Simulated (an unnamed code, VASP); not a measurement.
**Two plane-wave programs on As**

```
As
1.0
     3.57490    0.00000    0.00000
    -1.78745    3.09596    0.00000
     0.00000    0.00000   26.41564
As
2
Direct
  0.33333 0.66667 0.32062
  0.66667 0.33333 0.37245
```

Alike in both runs: task single point; functional LDA; k mesh 12 × 12 × 1; no spin polarisation.

|  | VASP | unnamed code |
| --- | --- | --- |
| version | VASP 6.6.1 | unnamed code |
| potentials or method | VASP PAW LDA potentials, release 64 (As_d) | plane waves, PAW |
| plane-wave cutoff (eV) | 400 | 420 |
| occupations | gaussian, width 0.01 eV | fixed |
| valence electrons in the cell | 30 | 30 |

The unnamed code gave:

* gap on the k mesh at the Fermi level (eV): 1.59
* rms of the force components (eV/Å): 0.033

Q: Estimate VASP's values.

A: gap on the k mesh at the Fermi level (eV): 1.59; rms of the force components (eV/Å): 0.000.

LDA's correlation is that of Perdew and Zunger in VASP and of Perdew and Wang (1992) in the unnamed code. Atom by atom the forces differ by 0.033 eV/Å (rms over components).

Time and hardware:

- unnamed code: 2.6 s of wall time on 2 threads of an AMD EPYC 7R13 (Zen 3), started by `dft run input.yaml --threads 2 --pin off --max-ram 20275MiB --backend cpu --events-out ev --progress --plain --runs-dir out`.

Each run was timed once on a host shared with other jobs, which can slow it. A time includes anything else that the run computed. The unnamed code was a development build.
